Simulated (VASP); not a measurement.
# CsCl in VASP: a series of runs, part 2 of 2

VASP 6.6.1. The steps go on from the part before.

### 4 Single point, LDA, non-collinear spin, zero start, spin-orbit coupling (0.01, 0.01] A)

The input, INCAR:

```
  PREC = Accurate
  ENCUT = 500
  EDIFF = 1E-6
  ISMEAR = 0
  SIGMA = 0.01
  LREAL = False
  LASPH = True
  NELM = 200
  ALGO = Normal
  ISIF = 2
  LWAVE = False
  LCHARG = False
  MAGMOM = 0 0 0 0 0 0
  LORBIT = 11
  LSORBIT = True
  GGA_COMPAT = False
  LORBMOM = True
  GGA = CA
  NBANDS = 28
```

The input, KPOINTS:

```
regular mesh
0
Gamma
  6 6 6
```

The input, POSCAR:

```
CsCl
1.0
    3.9692272329      0.0000000000      0.0000000000
    0.0000000000      3.9692272329      0.0000000000
    0.0000000000      0.0000000000      3.9692272329
Cs Cl
1 1
Direct
    0.0025193821      0.0025193821      0.0025193821
    0.5000000000      0.5000000000      0.5000000000
```

Potentials or basis: VASP PAW LDA potentials, release 64 (Cs_sv, Cl).

Command:

```console
$ cat potpaw_LDA.64/Cs_sv/POTCAR potpaw_LDA.64/Cl/POTCAR > POTCAR
$ mpirun -np 1 vasp_ncl > vasp.out
```

OUTCAR:

```text
PREC = Accurate
   ENCUT = 500
   EDIFF = 1E-6
   ISMEAR = 0
   LREAL = False
   LASPH = True
   NELM = 200
   ISIF = 2
   LORBIT = 11
   LSORBIT = True
   GGA = CA

 ion  position               nearest neighbor table
   1  0.003  0.003  0.003-
   2  0.500  0.500  0.500-

  LATTYP: Found a simple cubic cell.
 ALAT       =     3.9692272329

  Lattice vectors:

 A1 = (   3.9692272329,   0.0000000000,   0.0000000000)
 A2 = (   0.0000000000,   3.9692272329,   0.0000000000)
 A3 = (   0.0000000000,   0.0000000000,   3.9692272329)

Analysis of symmetry for initial positions (statically):
=====================================================================
 Subroutine PRICEL returns:
 Original cell was already a primitive cell.

 Routine SETGRP: Setting up the symmetry group for a
 simple cubic supercell.

 Subroutine GETGRP returns: Found  6 space group operations
 (whereof  6 operations were pure point group operations)
 out of a pool of 48 trial point group operations.

The static configuration has the point symmetry C_3v.

Analysis of symmetry for dynamics (positions and initial velocities):
=====================================================================
 Subroutine PRICEL returns:
 Original cell was already a primitive cell.

 Routine SETGRP: Setting up the symmetry group for a
 simple cubic supercell.

 Subroutine GETGRP returns: Found  6 space group operations
 (whereof  6 operations were pure point group operations)
 out of a pool of 48 trial point group operations.

The dynamic configuration has the point symmetry C_3v.

Analysis of structural, dynamic, and magnetic symmetry:
=====================================================================
 Subroutine PRICEL returns:
 Original cell was already a primitive cell.

 Routine SETGRP: Setting up the symmetry group for a
 simple cubic supercell.

 Subroutine GETGRP returns: Found  6 space group operations
 (whereof  6 operations were pure point group operations)
 out of a pool of 48 trial point group operations.

The overall configuration has the point symmetry C_3v.

 Subroutine INISYM returns: Found  6 space group operations
 (whereof  6 operations are pure point group operations),
 and found     1 'primitive' translations

----------------------------------------------------------------------------------------

                                     Primitive cell

  volume of cell :      62.5342

  direct lattice vectors                    reciprocal lattice vectors
     3.969227233  0.000000000  0.000000000     0.251938209  0.000000000  0.000000000
     0.000000000  3.969227233  0.000000000     0.000000000  0.251938209  0.000000000
     0.000000000  0.000000000  3.969227233     0.000000000  0.000000000  0.251938209

  length of vectors
[... 883 lines left out ...]
     28      10.2763      0.00000

 [... further k-points ...]

------------------------ aborting loop because EDIFF is reached ----------------------------------------

  FORCE on cell =-STRESS in cart. coord.  units (eV):
  Direction    XX          YY          ZZ          XY          YZ          ZX
  --------------------------------------------------------------------------------------
  -------------------------------------------------------------------------------------
  Total        0.0379866      0.0379866      0.0379866      0.0006709      0.0006709      0.0006709
  in kB        0.9732464      0.9732464      0.9732464      0.0171894      0.0171894      0.0171894
  external PRESSURE =       0.9732464 kB  Pullay stress =       0.0000000 kB

 VOLUME and BASIS-vectors are now :
 -----------------------------------------------------------------------------
  energy-cutoff  :      500.00
  volume of cell :       62.53
      direct lattice vectors                 reciprocal lattice vectors
     3.969227233  0.000000000  0.000000000     0.251938209  0.000000000  0.000000000
     0.000000000  3.969227233  0.000000000     0.000000000  0.251938209  0.000000000
     0.000000000  0.000000000  3.969227233     0.000000000  0.000000000  0.251938209

 POSITION                                       TOTAL-FORCE (eV/Angst)
 -----------------------------------------------------------------------------------
      0.01000      0.01000      0.01000        -0.013049     -0.013049     -0.013049
      1.98461      1.98461      1.98461         0.013049      0.013049      0.013049
 -----------------------------------------------------------------------------------
    total drift:                                0.000151      0.000151      0.000151

  FREE ENERGIE OF THE ION-ELECTRON SYSTEM (eV)
  ---------------------------------------------------
  free  energy   TOTEN  =        -7.4589726703 eV

  energy  without entropy=       -7.4589726703  energy(sigma->0) =       -7.45897267

 orbital moment (x)

 # of ion     p       d       tot
 ----------------------------------------
  1         0.000  -0.000  -0.000
  2        -0.000   0.000  -0.000
 ----------------------------------------
            0.000  -0.000  -0.000

 orbital moment (y)

 # of ion     p       d       tot
 ----------------------------------------
  1        -0.000   0.000   0.000
  2        -0.000   0.000  -0.000
 ----------------------------------------
           -0.000   0.000   0.000

 orbital moment (z)

 # of ion     p       d       tot
 ----------------------------------------
  1         0.000   0.000   0.000
  2         0.000   0.000   0.000
 ----------------------------------------
            0.000   0.000   0.000

 Spin-Orbit-Coupling matrix elements

 Ion:    1  E_soc:     -0.2966638
 l=   1
     0.0000000    -0.0494127    -0.0494127
    -0.0494127     0.0000000    -0.0494127
    -0.0494127    -0.0494127     0.0000000
 l=   2
     0.0000000    -0.0000115     0.0000000    -0.0000115    -0.0000198
    -0.0000115     0.0000000    -0.0000148    -0.0000115    -0.0000049
     0.0000000    -0.0000148     0.0000000    -0.0000148     0.0000000
    -0.0000115    -0.0000115    -0.0000148     0.0000000    -0.0000049
    -0.0000198    -0.0000049     0.0000000    -0.0000049     0.0000000
 l=   3
     0.0000000     0.0000000     0.0000000     0.0000000     0.0000000     0.0000000     0.0000000
     0.0000000     0.0000000     0.0000000     0.0000000     0.0000000     0.0000000     0.0000000
     0.0000000     0.0000000     0.0000000     0.0000000     0.0000000     0.0000000     0.0000000
     0.0000000     0.0000000     0.0000000     0.0000000     0.0000000     0.0000000     0.0000000
     0.0000000     0.0000000     0.0000000     0.0000000     0.0000000     0.0000000     0.0000000
     0.0000000     0.0000000     0.0000000     0.0000000     0.0000000     0.0000000     0.0000000
     0.0000000     0.0000000     0.0000000     0.0000000     0.0000000     0.0000000     0.0000000

 Ion:    2  E_soc:     -0.0034189
 l=   1
     0.0000000    -0.0005698    -0.0005698
    -0.0005698     0.0000000    -0.0005698
    -0.0005698    -0.0005698     0.0000000
 l=   2
     0.0000000     0.0000000     0.0000000     0.0000000     0.0000000
     0.0000000     0.0000000     0.0000000     0.0000000     0.0000000
     0.0000000     0.0000000     0.0000000     0.0000000     0.0000000
     0.0000000     0.0000000     0.0000000     0.0000000     0.0000000
     0.0000000     0.0000000     0.0000000     0.0000000     0.0000000
 l=   3
     0.0000000     0.0000000     0.0000000     0.0000000     0.0000000     0.0000000     0.0000000
     0.0000000     0.0000000     0.0000000     0.0000000     0.0000000     0.0000000     0.0000000
     0.0000000     0.0000000     0.0000000     0.0000000     0.0000000     0.0000000     0.0000000
     0.0000000     0.0000000     0.0000000     0.0000000     0.0000000     0.0000000     0.0000000
     0.0000000     0.0000000     0.0000000     0.0000000     0.0000000     0.0000000     0.0000000
     0.0000000     0.0000000     0.0000000     0.0000000     0.0000000     0.0000000     0.0000000
     0.0000000     0.0000000     0.0000000     0.0000000     0.0000000     0.0000000     0.0000000

 total charge

# of ion       s       p       d       tot
------------------------------------------
    1        1.832   4.680   0.046   6.558
    2        1.588   3.531   0.000   5.119
--------------------------------------------------
tot          3.420   8.211   0.046  11.677

 magnetization (x)

# of ion       s       p       d       tot
------------------------------------------
    1        0.000  -0.000   0.000  -0.000
    2        0.000   0.000   0.000   0.000
--------------------------------------------------
tot          0.000  -0.000   0.000  -0.000

 magnetization (y)

# of ion       s       p       d       tot
------------------------------------------
    1        0.000   0.000   0.000   0.000
    2        0.000   0.000   0.000   0.000
--------------------------------------------------
tot          0.000   0.000   0.000   0.000

 magnetization (z)

# of ion       s       p       d       tot
------------------------------------------
    1       -0.000  -0.000   0.000  -0.000
    2        0.000   0.000   0.000   0.000
--------------------------------------------------
tot          0.000  -0.000   0.000  -0.000
```

stdout:

```text
POSCAR found type information on POSCAR CsCl
 POSCAR found :  2 types and       2 ions
 scaLAPACK will be used
 LDA part: xc-table for (Slater(with rela. corr.)+CA(PZ))
 , standard interpolation
 POSCAR, INCAR and KPOINTS ok, starting setup
 FFT: planning ... GRIDC
 FFT: planning ... GRID_SOFT
 FFT: planning ... GRID
 WAVECAR not read
 entering main loop
```

Run time: 88 s. Hardware: 1 thread of Intel Xeon 6975P-C (Granite Rapids), shared host; peak memory 0.31 GiB.

Results:

- Free energy: -7.4590 eV
- Pressure: 0.1 GPa
- Largest force: 0.023 eV/Å
- Net moment: 0.00 μB per cell
- Valence electrons inside the program's atomic spheres: Cs 6.56; Cl 5.12

Forces on the atoms (eV/Å):
```
Cs  -0.013 -0.013 -0.013
Cl   0.013  0.013  0.013
```

Moments on the atoms (μB; x, y, z):
```
Cs  0.00 0.00 0.00
Cl  0.00 0.00 0.00
```

Caveat: the cell differs from its parent crystal (0.01, 0.01] A).

### 5 The runs side by side

```csv
cell,pressure (GPa),moment (μB)
"a = 3.969 Å, angles 90.3°, 2 atoms",0.1,0.00
"a = 3.969 Å, angles 89.7°, 2 atoms",0.1,0.00
"a = 3.969 Å, 2 atoms",0.1,0.00
```

Alike in all rows: task single point; level LDA; potentials or basis VASP PAW LDA potentials, release 64 (Cs_sv, Cl); spin non-collinear, zero start, SOC; k mesh 6 × 6 × 6; cutoff (eV) 500; smearing gaussian 0.01 eV.

Absolute energies hang on the potentials; compare differences alone.
